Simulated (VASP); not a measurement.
# Ta4Ge in VASP: further runs

Ta4Ge is run at these levels: PBE; tasks: single point.

Program: VASP 6.6.1. These are calculated values, not measurements. Logs are shortened: lines on timing, memory, paths and dates and some standing lists are left out, and cuts for length are marked.

### 1 The cell of the first run

The typed cell holds 5 atoms: a = 5.140 Å, b = 5.140 Å, c = 5.140 Å, α = 109.47°, β = 109.47°, γ = 109.47°.

### 2 Single point, PBE

Contents of INCAR:

```
SYSTEM = Ta4Ge
  ALGO = Normal
  EDIFF = 1E-6
  ENCUT = 500
  GGA = PE
  GGA_COMPAT = .FALSE.
  ISIF = 2
  ISMEAR = 0
  LASPH = .TRUE.
  LCHARG = .FALSE.
  LREAL = .FALSE.
  LWAVE = .FALSE.
  NBANDS = 37
  NELM = 120
  PREC = Accurate
  SIGMA = 0.2
```

Contents of KPOINTS:

```
k-points
0
G
  4 4 4
  0 0 0
```

Contents of POSCAR:

```
Ta4Ge
1.0
   -2.9673623736      2.9673623736      2.9673623736
    2.9673623736     -2.9673623736      2.9673623736
    2.9673623736      2.9673623736     -2.9673623736
Ta Ge
4 1
Direct
    0.4999686725      0.4999686725      0.4999686725
    0.5000313275      0.0000000000      0.0000000000
    0.0000000000      0.0000000000      0.5000313275
    0.0000000000      0.5000313275      0.0000000000
    0.0000000000      0.0000000000      0.0000000000
```

Potentials or basis: VASP PAW PBE potentials, release 64 (Ta_pv, Ge_d).

Launch:

```bash
$ cat potpaw_PBE.64/Ta_pv/POTCAR potpaw_PBE.64/Ge_d/POTCAR > POTCAR
$ mpirun -np 1 vasp_std > vasp.out
```

OUTCAR:

```text
SYSTEM = Ta4Ge
   EDIFF = 1E-6
   ENCUT = 500
   GGA = PE
   ISIF = 2
   ISMEAR = 0
   LASPH = .TRUE.
   LREAL = .FALSE.
   NELM = 120
   PREC = Accurate

 ion  position               nearest neighbor table
   1  0.500  0.500  0.500-   5 2.57   5 2.57   3 2.97   3 2.97   2 2.97   4 2.97   4 2.97   2 2.97

   2  0.500  0.000  0.000-   5 2.57   5 2.57   4 2.97   4 2.97   1 2.97   3 2.97   1 2.97   3 2.97

   3  0.000  0.000  0.500-   5 2.57   5 2.57   1 2.97   1 2.97   2 2.97   4 2.97   2 2.97   4 2.97

   4  0.000  0.500  0.000-   5 2.57   5 2.57   2 2.97   2 2.97   1 2.97   3 2.97   3 2.97   1 2.97

   5  0.000  0.000  0.000-   1 2.57   2 2.57   3 2.57   4 2.57   4 2.57   3 2.57   2 2.57   1 2.57

  LATTYP: Found a body centered cubic cell.
 ALAT       =     5.9347247472

  Lattice vectors:

 A1 = (  -2.9673623736,   2.9673623736,   2.9673623736)
 A2 = (   2.9673623736,  -2.9673623736,   2.9673623736)
 A3 = (   2.9673623736,   2.9673623736,  -2.9673623736)

Analysis of symmetry for initial positions (statically):
=====================================================================
 Subroutine PRICEL returns:
 Original cell was already a primitive cell.

 Routine SETGRP: Setting up the symmetry group for a
 body centered cubic supercell.

 Subroutine GETGRP returns: Found 24 space group operations
 (whereof 24 operations were pure point group operations)
 out of a pool of 48 trial point group operations.

The static configuration has the point symmetry T_d .

Analysis of symmetry for dynamics (positions and initial velocities):
=====================================================================
 Subroutine PRICEL returns:
 Original cell was already a primitive cell.

 Routine SETGRP: Setting up the symmetry group for a
 body centered cubic supercell.

 Subroutine GETGRP returns: Found 24 space group operations
 (whereof 24 operations were pure point group operations)
 out of a pool of 48 trial point group operations.

The dynamic configuration has the point symmetry T_d .

 Subroutine INISYM returns: Found 24 space group operations
 (whereof 24 operations are pure point group operations),
 and found     1 'primitive' translations

----------------------------------------------------------------------------------------

                                     Primitive cell

  volume of cell :     104.5133

  direct lattice vectors                    reciprocal lattice vectors
    -2.967362374  2.967362374  2.967362374     0.000000000  0.168499811  0.168499811
     2.967362374 -2.967362374  2.967362374     0.168499811  0.000000000  0.168499811
     2.967362374  2.967362374 -2.967362374     0.168499811  0.168499811  0.000000000

  length of vectors
     5.139622396  5.139622396  5.139622396     0.238294718  0.238294718  0.238294718

  position of ions in fractional coordinates (direct lattice)
     0.499968673  0.499968673  0.499968673
     0.500031327  0.000000000  0.000000000
     0.000000000  0.000000000  0.500031327
     0.000000000  0.500031327  0.000000000
     0.000000000  0.000000000  0.000000000

  ion indices of the primitive-cell ions
   primitive index   ion index
                 1           1
                 2           2
                 3           3
                 4           4
                 5           5

----------------------------------------------------------------------------------------

 KPOINTS: k-points

Automatic generation of k-mesh.
 Grid dimensions read from file:
 generate k-points for:    4    4    4

 Generating k-lattice:

  Cartesian coordinates                     Fractional coordinates (reciprocal lattice)
     0.000000000  0.042124953  0.042124953     0.250000000  0.000000000  0.000000000
     0.042124953  0.000000000  0.042124953     0.000000000  0.250000000  0.000000000
     0.042124953  0.042124953  0.000000000     0.000000000  0.000000000  0.250000000

  Length of vectors
     0.059573680  0.059573680  0.059573680

  Shift w.r.t. Gamma in fractional coordinates (k-lattice)
     0.000000000  0.000000000  0.000000000

 Subroutine IBZKPT returns following result:
 ===========================================

 Found      8 irreducible k-points:

 Following reciprocal coordinates:
            Coordinates               Weight
  0.000000  0.000000  0.000000      1.000000
  0.250000  0.000000  0.000000     12.000000
  0.500000  0.000000  0.000000      6.000000
  0.250000  0.250000  0.000000     24.000000
  0.250000  0.250000  0.250000      2.000000
 -0.250000  0.250000  0.250000      6.000000
  0.500000  0.500000  0.250000     12.000000
  0.500000  0.500000  0.500000      1.000000
   k-points           NKPTS =      8   k-points in BZ     NKDIM =      8   number of bands    NBANDS=     37
   number of dos      NEDOS =    301   number of ions     NIONS =      5
   total plane-waves  NPLWV =  64000
   dimension x,y,z NGX =    40 NGY =   40 NGZ =   40
   dimension x,y,z NGXF=    80 NGYF=   80 NGZF=   80
   ions per type =               4   1
   NGX,Y,Z   is equivalent  to a cutoff of  12.94, 12.94, 12.94 a.u.
   NGXF,Y,Z  is equivalent  to a cutoff of  25.88, 25.88, 25.88 a.u.
 SYSTEM =  Ta4Ge
   PREC   = accura    normal or accurate (medium, high low for compatibility)
   ISTART =      0    job   : 0-new  1-cont  2-samecut
   ICHARG =      2    charge: 1-file 2-atom 10-const
   ISPIN  =      1    spin polarized calculation?
   LNONCOLLINEAR =      F non collinear calculations
   LSORBIT =      F    spin-orbit coupling
   LASPH  =      T    aspherical Exc in radial PAW
   ENCUT  =  500.0 eV  36.75 Ry    6.06 a.u.   9.37  9.37  9.37*2*pi/ulx,y,z
   NELM   =    120;   NELMIN=  2; NELMDL= -5     # of ELM steps
   EDIFF  = 0.1E-05   stopping-criterion for ELM
   LREAL  =      F    real-space projection
   EDIFFG = 0.1E-04   stopping-criterion for IOM
   NSW    =      0    number of steps for IOM
   IBRION =     -1    ionic relax: 0-MD 1-quasi-New 2-CG
   NFREE  =      0    steps in history (QN), initial steepest desc. (CG)
   ISIF   =      2    stress and relaxation
   ISYM   =      2    0-nonsym 1-usesym 2-fastsym
   POTIM  = 0.5000    time-step for ionic-motion
   TEBEG  =    0.0;   TEEND  =   0.0 temperature during run
   PSTRESS=    0.0 pullay stress
   NELECT =      58.0000    total number of electrons
   NUPDOWN=      -1.0000    fix difference up-down
   EMIN   =  10.00;   EMAX   =-10.00  energy-range for DOS
   EFERMI =   0.00;   METHOD = LEGACY
   ISMEAR =     0;   SIGMA  =   0.20  broadening in eV -4-tet -1-fermi 0-gaus
   EFERMI_NEDOS =   21; number of points for ismear=-14 and -15
   IALGO  =     38    algorithm
   IMIX   =      4    mixing-type and parameters
     AMIX     =   0.40;   BMIX     =  1.00
     AMIX_MAG =   1.60;   BMIX_MAG =  1.00
  volume/ion in A,a.u.               =      20.90       141.06
  Fermi-wavevector in a.u.,A,eV,Ry     =   1.345324  2.542294 24.625142  1.809897
  Thomas-Fermi vector in A             =   2.473246
   LORBIT       =      0    0 simple, 1 ext, 2 COOP (PROOUT), +10 PAW based schemes
   GGA     = PE    functional components
   LHFCALC =     F    Hartree Fock is set to
   AEXX    =    0.0000 exact exchange contribution
   IVDW    =     0    specifies the selected vdW correction
   LEPSILON=     F    determine dielectric tensor
   LRPA    =     F    only Hartree local field effects (RPA)
 non-spin polarized calculation
 Gauss-broadening in eV      SIGMA  =   0.20
  energy-cutoff  :      500.00
  volume of cell :      104.51
 maximum number of plane-waves:      2718
 NGX is ok and might be reduce to    40
   NGX = 19   NGY = 19   NGZ = 19

 number of electron      57.9999991 magnetization

 Free energy of the ion-electron system (eV)
  ---------------------------------------------------
  ext. energy  EPLUGINS =         0.00000000
  ---------------------------------------------------
  free energy    TOTEN  =       -47.44155391 eV

  energy without entropy =      -47.32835634  energy(sigma->0) =      -47.38495513

 E-fermi :   4.8257     XC(G=0): -11.5059

 val. band max:        4.7660882272   @ k =   0.2500   0.2500   0.2500
 cond. band min:       4.8321254355   @ k =   0.2500   0.2500   0.0000
 fundamental gap:      0.0660372084
 Fermi energy:         4.8257055346

 k-point     1 :       0.0000    0.0000    0.0000
  band No.  band energies     occupation
      1     -30.0424      2.00000
      2     -30.0424      2.00000
      3     -30.0424      2.00000
      4     -29.9037      2.00000
      5     -29.9037      2.00000
      6     -29.9037      2.00000
[... 29 lines left out ...]
     36       8.4051      0.00000
     37       8.4051      0.00000

 k-point     2 :       0.2500    0.0000    0.0000
  band No.  band energies     occupation
      1     -30.0250      2.00000
      2     -30.0174      2.00000
      3     -29.9539      2.00000
      4     -29.8658      2.00000
      5     -29.8607      2.00000
      6     -29.8183      2.00000
[... 29 lines left out ...]
     36       7.5615      0.00000
     37       7.8411      0.00000

 k-point     3 :       0.5000    0.0000    0.0000
  band No.  band energies     occupation
      1     -30.0135      2.00000
      2     -30.0013      2.00000
      3     -29.7610      2.00000
      4     -29.7440      2.00000
      5     -29.7424      2.00000
      6     -29.7367      2.00000
[... 29 lines left out ...]
     36       7.0170      0.00000
     37       7.7581      0.00000

 k-point     4 :       0.2500    0.2500    0.0000
  band No.  band energies     occupation
      1     -30.0120      2.00000
      2     -29.9032      2.00000
      3     -29.8966      2.00000
      4     -29.8520      2.00000
      5     -29.7134      2.00000
      6     -29.6898      2.00000
[... 29 lines left out ...]
     36       7.0298      0.00000
     37       7.3758      0.00000

 k-point     5 :       0.2500    0.2500    0.2500
  band No.  band energies     occupation
      1     -29.8326      2.00000
      2     -29.8073      2.00000
      3     -29.8073      2.00000
      4     -29.8073      2.00000
      5     -29.6500      2.00000
      6     -29.6500      2.00000
[... 29 lines left out ...]
     36       6.2605      0.00000
     37       6.4377      0.00000

 k-point     6 :      -0.2500    0.2500    0.2500
  band No.  band energies     occupation
      1     -30.1007      2.00000
      2     -29.9582      2.00000
      3     -29.9582      2.00000
      4     -29.9391      2.00000
      5     -29.7364      2.00000
      6     -29.6876      2.00000
[... 29 lines left out ...]
     36       7.4563      0.00000
     37       7.5689      0.00000

 k-point     7 :       0.5000    0.5000    0.2500
  band No.  band energies     occupation
      1     -30.1215      2.00000
      2     -29.9394      2.00000
      3     -29.9250      2.00000
      4     -29.8852      2.00000
      5     -29.8548      2.00000
      6     -29.8510      2.00000
[... 29 lines left out ...]
     36       7.4715      0.00000
     37       8.0890      0.00000

 k-point     8 :       0.5000    0.5000    0.5000
  band No.  band energies     occupation
      1     -30.1925      2.00000
      2     -29.9743      2.00000
      3     -29.9743      2.00000
      4     -29.9164      2.00000
      5     -29.9164      2.00000
      6     -29.9164      2.00000
[... 29 lines left out ...]
     36       8.6710      0.00000
     37       9.4356      0.00000

------------------------ aborting loop because EDIFF is reached ----------------------------------------

  FORCE on cell =-STRESS in cart. coord.  units (eV):
  Direction    XX          YY          ZZ          XY          YZ          ZX
  --------------------------------------------------------------------------------------
  -------------------------------------------------------------------------------------
  Total       -0.0967924     -0.0967924     -0.0967924      0.0000000      0.0000000      0.0000000
  in kB       -1.4838157     -1.4838157     -1.4838157      0.0000000      0.0000000      0.0000000
  external PRESSURE =      -1.4838157 kB  Pullay stress =       0.0000000 kB

 VOLUME and BASIS-vectors are now :
 -----------------------------------------------------------------------------
  energy-cutoff  :      500.00
  volume of cell :      104.51
      direct lattice vectors                 reciprocal lattice vectors
    -2.967362374  2.967362374  2.967362374     0.000000000  0.168499811  0.168499811
     2.967362374 -2.967362374  2.967362374     0.168499811  0.000000000  0.168499811
     2.967362374  2.967362374 -2.967362374     0.168499811  0.168499811  0.000000000

 POSITION                                       TOTAL-FORCE (eV/Angst)
 -----------------------------------------------------------------------------------
      1.48359      1.48359      1.48359         0.001572      0.001572      0.001572
     -1.48377      1.48377      1.48377         0.001572     -0.001572     -0.001572
      1.48377      1.48377     -1.48377        -0.001572     -0.001572      0.001572
      1.48377     -1.48377      1.48377        -0.001572      0.001572     -0.001572
      0.00000      0.00000      0.00000        -0.000000      0.000000      0.000000
 -----------------------------------------------------------------------------------
    total drift:                               -0.000000     -0.000000     -0.000000

  FREE ENERGIE OF THE ION-ELECTRON SYSTEM (eV)
  ---------------------------------------------------
  free  energy   TOTEN  =       -47.4415539084 eV

  energy  without entropy=      -47.3283563420  energy(sigma->0) =      -47.38495513
```

Run time: 16 s. Hardware: 1 thread of Intel Xeon 6975P-C (Granite Rapids), shared host; peak memory 0.24 GiB.

Results:

| Property | Result |
| --- | --- |
| Free energy | -47.4416 eV |
| Pressure | -0.1 GPa |
| Band gap on the k mesh | zero (band 29 reaches 4.83 eV, above the bottom of band 30 at 4.60 eV) |

Caveat: the k points lie up to 0.37 Å⁻¹ apart; spin-orbit coupling is left out, which moves the levels of the heavy elements.

### 3 Single point, PBE

This run uses another cell than the first one, of 20.79 Å³/atom, 0.995 times its volume.

Contents of INCAR:

```
  ALGO = Normal
  EDIFF = 1E-6
  ENCUT = 500
  GGA = PE
  GGA_COMPAT = F
  ISIF = 2
  ISMEAR = 0
  LASPH = T
  LCHARG = T
  LELF = T
  LREAL = F
  LVHAR = T
  LWAVE = F
  NBANDS = 37
  NELM = 120
  PREC = Accurate
  SIGMA = 0.2
```

Contents of KPOINTS:

```
k-points
0
Gamma
  4 4 4
```

Contents of POSCAR:

```
Ta4Ge
1.0
   -2.9619600924      2.9619600924      2.9619600924
    2.9619600924     -2.9619600924      2.9619600924
    2.9619600924      2.9619600924     -2.9619600924
Ta Ge
4 1
Direct
    0.5000000000      0.5000000000      0.5000000000
    0.5000000000      0.0000000000      0.0000000000
    0.0000000000      0.0000000000      0.5000000000
    0.0000000000      0.5000000000      0.0000000000
    0.0000000000      0.0000000000      0.0000000000
```

Potentials or basis: VASP PAW PBE potentials, release 64 (Ta_pv, Ge_d).

Launch:

```bash
$ cat potpaw_PBE.64/Ta_pv/POTCAR potpaw_PBE.64/Ge_d/POTCAR > POTCAR
$ mpirun -np 1 vasp_std > vasp.out
```

Run time: 17 s. Hardware: 1 thread of Intel Xeon 6975P-C (Granite Rapids), shared host; peak memory 0.24 GiB.

The run converged. Its results:

```
Free energy            : -47.4406 eV
Pressure               : 0.7 GPa
Band gap on the k mesh : zero (band 29 reaches 4.88 eV, above the bottom of band 30 at 4.64 eV)
```

Levels at points of the mesh, in eV from the Fermi level:
```
           k point  band 25  band 26  band 27  band 28  band 29  band 30  band 31  band 32  band 33  band 34
(0.00, 0.00, 0.00)    -2.03    -2.03    -1.28    -1.28    -1.28     1.55     1.55     1.55     2.23     2.23
(0.50, 0.00, 0.00)    -1.25    -0.94    -0.85    -0.82    -0.17     0.56     0.58     0.67     0.95     1.21
(0.50, 0.50, 0.50)    -1.70    -1.70    -1.70    -0.66    -0.66     0.75     0.75     0.75     1.68     1.68
```

Caveat: the k points lie up to 0.37 Å⁻¹ apart; spin-orbit coupling is left out, which moves the levels of the heavy elements.
